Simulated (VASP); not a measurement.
# GaP: single point with PBE

GaP:

```
Ga P
1.0
     1.99516    1.15191    6.09948
    -1.99516    1.15191    6.09948
     0.00000   -2.30382    6.09948
Ga P
2 2
Cartesian
  0.0000 0.0000 7.9705
  0.0000 0.0000 10.3279
  0.0000 0.0000 1.0523
  0.0000 0.0000 17.2462
```

| Property | Result |
| --- | --- |
| Program | VASP 6.6.1 |
| Task | single point |
| Functional | PBE |
| Potentials or basis | VASP PAW PBE potentials, release 64 (Ga_d, P) |
| Cutoff | 520 eV |
| k mesh | 9 × 9 × 9 |
| Occupations | gaussian, width 0.05 eV |
| Spin | no spin polarisation |
| Dipole correction | no |
| Further INCAR settings | ALGO = Normal; EDIFF = 1e-06; NBANDS = 26 |

```yaml
Pressure: 1.5 GPa
Largest_force: 1.274 eV/Å
Band_gap_on_the_k_mesh: 0.50 eV (least direct gap 0.55 eV)
```

Forces in eV/Å, atoms in the order of the input:
```
Ga   0.000  0.000 -0.645
Ga   0.000  0.000  0.645
P    0.000  0.000  1.274
P    0.000  0.000 -1.274
```

Stress tensor (GPa, compression positive):
```
-3.91  0.00  0.00
 0.00 -3.91  0.00
 0.00  0.00 12.39
```

Levels at points of the mesh, in eV from the valence-band top:
| k point | band 16 | band 17 | band 18 | band 19 | band 20 | band 21 |
| --- | --- | --- | --- | --- | --- | --- |
| (0.00, 0.00, 0.00) | -0.21 | 0.00 | 0.00 | 0.57 | 1.53 | 3.29 |

Wall time 3.7 min on 1 thread of AMD EPYC 9R14 (Zen 4) (shared host), peak memory 0.38 GiB.

Caveat: the stress differs along the axes, from -4 to 12 GPa; semilocal functionals underestimate gaps, and a narrow one can read as zero; forces of over 1 eV/Å act on the atoms, so gaps and moduli don't describe the material at rest. A k mesh can miss the band edges.
